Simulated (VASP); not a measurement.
# CsCl (Fm-3m) in VASP: settings compared

The runs below take CsCl through single point, with PBE, LDA.

All numbers are computed with VASP 6.6.1; they aren't measurements. Logs are shortened: lines on timing, memory, paths and dates and some standing lists are left out, and cuts for length are marked.

## (1) The cell of the first run

Symmetry: Fm-3m, No. 225, cubic system. Conventional cell: a = 7.013 Å, b = 7.013 Å, c = 7.013 Å, α = 90.00°, β = 90.00°, γ = 90.00°. Within 4.6 Å of Cs (site symmetry m-3m) lie 6 Cl at 3.51 Å. Within 4.6 Å of Cl (site symmetry m-3m) lie 6 Cs at 3.51 Å.

## (2) Single point, PBE

The input, INCAR:

```
PREC = Accurate
ENCUT = 500
EDIFF = 1E-6
ISMEAR = -4
SIGMA = 0.1
LREAL = False
LASPH = True
NELM = 120
ALGO = Normal
ISIF = 2
LWAVE = False
LCHARG = False
GGA = PE
NBANDS = 15
GGA_COMPAT = False
```

The input, KPOINTS:

```
regular mesh
0
Gamma
  4 4 4
```

The input, POSCAR:

```
CsCl
1.0
    0.0000000000      3.5065508129      3.5065508129
    3.5065508129      0.0000000000      3.5065508129
    3.5065508129      3.5065508129      0.0000000000
Cs Cl
1 1
Direct
    0.0000000000      0.0000000000      0.0000000000
    0.5000000000      0.5000000000      0.5000000000
```

Potentials or basis: VASP PAW PBE potentials, release 64 (Cs_sv, Cl).

Launch:

```bash
cat potpaw_PBE.64/Cs_sv/POTCAR potpaw_PBE.64/Cl/POTCAR > POTCAR
mpirun -np 1 vasp_std > vasp.out
```

OUTCAR:

```text
PREC = Accurate
   ENCUT = 500
   EDIFF = 1E-6
   ISMEAR = -4
   LREAL = False
   LASPH = True
   NELM = 120
   ISIF = 2
   GGA = PE

 ion  position               nearest neighbor table
   1  0.000  0.000  0.000-
   2  0.500  0.500  0.500-

  LATTYP: Found a face centered cubic cell.
 ALAT       =     7.0131016258

  Lattice vectors:

 A1 = (   0.0000000000,   3.5065508129,   3.5065508129)
 A2 = (   3.5065508129,   0.0000000000,   3.5065508129)
 A3 = (   3.5065508129,   3.5065508129,   0.0000000000)

Analysis of symmetry for initial positions (statically):
=====================================================================
 Subroutine PRICEL returns:
 Original cell was already a primitive cell.

 Routine SETGRP: Setting up the symmetry group for a
 face centered cubic supercell.

 Subroutine GETGRP returns: Found 48 space group operations
 (whereof 48 operations were pure point group operations)
 out of a pool of 48 trial point group operations.

The static configuration has the point symmetry O_h .

Analysis of symmetry for dynamics (positions and initial velocities):
=====================================================================
 Subroutine PRICEL returns:
 Original cell was already a primitive cell.

 Routine SETGRP: Setting up the symmetry group for a
 face centered cubic supercell.

 Subroutine GETGRP returns: Found 48 space group operations
 (whereof 48 operations were pure point group operations)
 out of a pool of 48 trial point group operations.

The dynamic configuration has the point symmetry O_h .

 Subroutine INISYM returns: Found 48 space group operations
 (whereof 48 operations are pure point group operations),
 and found     1 'primitive' translations

----------------------------------------------------------------------------------------

                                     Primitive cell

  volume of cell :      86.2324

  direct lattice vectors                    reciprocal lattice vectors
     0.000000000  3.506550813  3.506550813    -0.142590262  0.142590262  0.142590262
     3.506550813  0.000000000  3.506550813     0.142590262 -0.142590262  0.142590262
     3.506550813  3.506550813  0.000000000     0.142590262  0.142590262 -0.142590262

  length of vectors
     4.959011717  4.959011717  4.959011717     0.246973579  0.246973579  0.246973579

  position of ions in fractional coordinates (direct lattice)
     0.000000000  0.000000000  0.000000000
     0.500000000  0.500000000  0.500000000

  ion indices of the primitive-cell ions
   primitive index   ion index
                 1           1
                 2           2

----------------------------------------------------------------------------------------

 KPOINTS: regular mesh

Automatic generation of k-mesh.
 Grid dimensions read from file:
 generate k-points for:    4    4    4

 Generating k-lattice:

  Cartesian coordinates                     Fractional coordinates (reciprocal lattice)
    -0.035647566  0.035647566  0.035647566     0.250000000  0.000000000  0.000000000
     0.035647566 -0.035647566  0.035647566     0.000000000  0.250000000  0.000000000
     0.035647566  0.035647566 -0.035647566     0.000000000  0.000000000  0.250000000

  Length of vectors
     0.061743395  0.061743395  0.061743395

  Shift w.r.t. Gamma in fractional coordinates (k-lattice)
     0.000000000  0.000000000  0.000000000

 TETIRR: Found      9 inequivalent tetrahedra from      384

 Subroutine IBZKPT returns following result:
 ===========================================

 Found      8 irreducible k-points:

 Following reciprocal coordinates:
            Coordinates               Weight
  0.000000  0.000000  0.000000      1.000000
  0.250000  0.000000  0.000000      8.000000
  0.500000  0.000000  0.000000      4.000000
  0.250000  0.250000  0.000000      6.000000
  0.500000  0.250000  0.000000     24.000000
 -0.250000  0.250000  0.000000     12.000000
  0.500000  0.500000  0.000000      3.000000
 -0.250000  0.500000  0.250000      6.000000
   k-points           NKPTS =      8   k-points in BZ     NKDIM =      8   number of bands    NBANDS=     15
   number of dos      NEDOS =    301   number of ions     NIONS =      2
   total plane-waves  NPLWV =  46656
   dimension x,y,z NGX =    36 NGY =   36 NGZ =   36
   dimension x,y,z NGXF=    72 NGYF=   72 NGZF=   72
   ions per type =               1   1
   NGX,Y,Z   is equivalent  to a cutoff of  12.07, 12.07, 12.07 a.u.
   NGXF,Y,Z  is equivalent  to a cutoff of  24.14, 24.14, 24.14 a.u.
 SYSTEM =  unknown system
   PREC   = accura    normal or accurate (medium, high low for compatibility)
   ISTART =      0    job   : 0-new  1-cont  2-samecut
   ICHARG =      2    charge: 1-file 2-atom 10-const
   ISPIN  =      1    spin polarized calculation?
   LNONCOLLINEAR =      F non collinear calculations
   LSORBIT =      F    spin-orbit coupling
   LASPH  =      T    aspherical Exc in radial PAW
   ENCUT  =  500.0 eV  36.75 Ry    6.06 a.u.   9.04  9.04  9.04*2*pi/ulx,y,z
   NELM   =    120;   NELMIN=  2; NELMDL= -5     # of ELM steps
   EDIFF  = 0.1E-05   stopping-criterion for ELM
   LREAL  =      F    real-space projection
   EDIFFG = 0.1E-04   stopping-criterion for IOM
   NSW    =      0    number of steps for IOM
   IBRION =     -1    ionic relax: 0-MD 1-quasi-New 2-CG
   NFREE  =      0    steps in history (QN), initial steepest desc. (CG)
   ISIF   =      2    stress and relaxation
   ISYM   =      2    0-nonsym 1-usesym 2-fastsym
   POTIM  = 0.5000    time-step for ionic-motion
   TEBEG  =    0.0;   TEEND  =   0.0 temperature during run
   PSTRESS=    0.0 pullay stress
   NELECT =      16.0000    total number of electrons
   NUPDOWN=      -1.0000    fix difference up-down
   EMIN   =  10.00;   EMAX   =-10.00  energy-range for DOS
   EFERMI =   0.00;   METHOD = LEGACY
   ISMEAR =    -4;   SIGMA  =   0.10  broadening in eV -4-tet -1-fermi 0-gaus
   EFERMI_NEDOS =   21; number of points for ismear=-14 and -15
   IALGO  =     38    algorithm
   IMIX   =      4    mixing-type and parameters
     AMIX     =   0.40;   BMIX     =  1.00
     AMIX_MAG =   1.60;   BMIX_MAG =  1.00
  volume/ion in A,a.u.               =      43.12       290.96
  Fermi-wavevector in a.u.,A,eV,Ry     =   0.933737  1.764508 11.862447  0.871865
  Thomas-Fermi vector in A             =   2.060470
   LORBIT       =      0    0 simple, 1 ext, 2 COOP (PROOUT), +10 PAW based schemes
   GGA     = PE    functional components
   LHFCALC =     F    Hartree Fock is set to
   AEXX    =    0.0000 exact exchange contribution
   IVDW    =     0    specifies the selected vdW correction
   LEPSILON=     F    determine dielectric tensor
   LRPA    =     F    only Hartree local field effects (RPA)
 non-spin polarized calculation
 Fermi weights with tetrahedron method witout Bloechl corrections
  energy-cutoff  :      500.00
  volume of cell :       86.23
 maximum number of plane-waves:      2208
   NGX = 19   NGY = 19   NGZ = 19

 number of electron      15.9999999 magnetization

 Free energy of the ion-electron system (eV)
  ---------------------------------------------------
  ext. energy  EPLUGINS =         0.00000000
  ---------------------------------------------------
  free energy    TOTEN  =        -6.63400587 eV

  energy without entropy =       -6.63400587  energy(sigma->0) =       -6.63400587

 E-fermi :  -1.5563     XC(G=0):  -7.2005

 val. band max:       -1.5784816319   @ k =   0.5000   0.5000   0.0000
 cond. band min:       3.3267433420   @ k =   0.0000   0.0000   0.0000
 fundamental gap:      4.9052249739
 Fermi energy:        -1.5562563696

 k-point     1 :       0.0000    0.0000    0.0000
  band No.  band energies     occupation
      1     -20.5354      2.00000
      2     -13.4609      2.00000
      3      -7.2531      2.00000
      4      -7.2531      2.00000
      5      -7.2531      2.00000
      6      -1.5956      2.00000
      7      -1.5956      2.00000
      8      -1.5956      2.00000
      9       3.3267      0.00000
     10       5.4476      0.00000
     11       5.4476      0.00000
     12       5.4476      0.00000
     13       6.3584      0.00000
     14       6.3584      0.00000
     15       9.2449      0.00000

 k-point     2 :       0.2500    0.0000    0.0000
  band No.  band energies     occupation
      1     -20.5190      2.00000
      2     -13.4898      2.00000
      3      -7.3092      2.00000
      4      -7.2593      2.00000
      5      -7.2593      2.00000
      6      -1.9389      2.00000
      7      -1.7742      2.00000
      8      -1.7742      2.00000
      9       4.4814      0.00000
     10       5.3434      0.00000
     11       6.1006      0.00000
     12       6.1006      0.00000
     13       7.1844      0.00000
     14       7.1844      0.00000
     15      10.7925      0.00000

 k-point     3 :       0.5000    0.0000    0.0000
  band No.  band energies     occupation
      1     -20.5023      2.00000
      2     -13.5188      2.00000
      3      -7.3649      2.00000
      4      -7.2652      2.00000
      5      -7.2652      2.00000
      6      -2.2167      2.00000
      7      -1.9393      2.00000
      8      -1.9393      2.00000
      9       5.3611      0.00000
     10       6.2132      0.00000
     11       7.1207      0.00000
     12       7.1207      0.00000
     13       8.9340      0.00000
     14       8.9340      0.00000
     15       9.3322      0.00000
[... 55 lines left out ...]
 k-point     7 :       0.5000    0.5000    0.0000
  band No.  band energies     occupation
      1     -20.4944      2.00000
      2     -13.4656      2.00000
      3      -7.6597      2.00000
      4      -7.4150      2.00000
      5      -7.4150      2.00000
      6      -1.5934      2.00000
      7      -1.5785      2.00000
      8      -1.5785      2.00000
      9       3.9340      0.00000
     10       5.7550      0.00000
     11       7.3501      0.00000
     12       7.5974      0.00000
     13       8.1655      0.00000
     14       8.6152      0.00000
     15       8.6152      0.00000

 k-point     8 :      -0.2500    0.5000    0.2500
  band No.  band energies     occupation
      1     -20.4936      2.00000
      2     -13.4835      2.00000
      3      -7.5394      2.00000
      4      -7.5394      2.00000
      5      -7.2801      2.00000
      6      -1.9742      2.00000
      7      -1.6072      2.00000
      8      -1.6072      2.00000
      9       5.2987      0.00000
     10       5.2987      0.00000
     11       6.4551      0.00000
     12       7.6436      0.00000
     13       8.4280      0.00000
     14       8.6415      0.00000
     15      10.1493      0.00000

------------------------ aborting loop because EDIFF is reached ----------------------------------------

  FORCE on cell =-STRESS in cart. coord.  units (eV):
  Direction    XX          YY          ZZ          XY          YZ          ZX
  --------------------------------------------------------------------------------------
  -------------------------------------------------------------------------------------
  Total        0.1944739      0.1944739      0.1944739      0.0000000      0.0000000      0.0000000
  in kB        3.6132795      3.6132795      3.6132795      0.0000000      0.0000000      0.0000000
  external PRESSURE =       3.6132795 kB  Pullay stress =       0.0000000 kB

 VOLUME and BASIS-vectors are now :
 -----------------------------------------------------------------------------
  energy-cutoff  :      500.00
  volume of cell :       86.23
      direct lattice vectors                 reciprocal lattice vectors
     0.000000000  3.506550813  3.506550813    -0.142590262  0.142590262  0.142590262
     3.506550813  0.000000000  3.506550813     0.142590262 -0.142590262  0.142590262
     3.506550813  3.506550813  0.000000000     0.142590262  0.142590262 -0.142590262

 POSITION                                       TOTAL-FORCE (eV/Angst)
 -----------------------------------------------------------------------------------
      0.00000      0.00000      0.00000        -0.000000     -0.000000     -0.000000
      3.50655      3.50655      3.50655         0.000000      0.000000      0.000000
 -----------------------------------------------------------------------------------
    total drift:                                0.000000      0.000000      0.000000

  FREE ENERGIE OF THE ION-ELECTRON SYSTEM (eV)
  ---------------------------------------------------
  free  energy   TOTEN  =        -6.6340058735 eV

  energy  without entropy=       -6.6340058735  energy(sigma->0) =       -6.63400587
```

Wall time 6.1 s (1 thread of Intel Xeon 6975P-C (Granite Rapids), shared host); peak memory 0.2 GiB.

What came out:

- Free energy: -6.6340 eV
- Pressure: 0.4 GPa
- Band gap on the k mesh: 4.91 eV, indirect (least direct gap 4.92 eV)

Levels at points of the mesh, in eV from the valence-band top:
```csv
k point,band 5,band 6,band 7,band 8,band 9,band 10,band 11,band 12
"(0.00, 0.00, 0.00)",-5.67,-0.02,-0.02,-0.02,4.91,7.03,7.03,7.03
"(0.50, 0.00, 0.00)",-5.69,-0.64,-0.36,-0.36,6.94,7.79,8.70,8.70
"(0.50, 0.50, 0.00)",-5.84,-0.01,0.00,0.00,5.51,7.33,8.93,9.18
```

Caveat: spin-orbit coupling is left out, which moves the levels of the heavy elements.

[end of part 1 of 2]
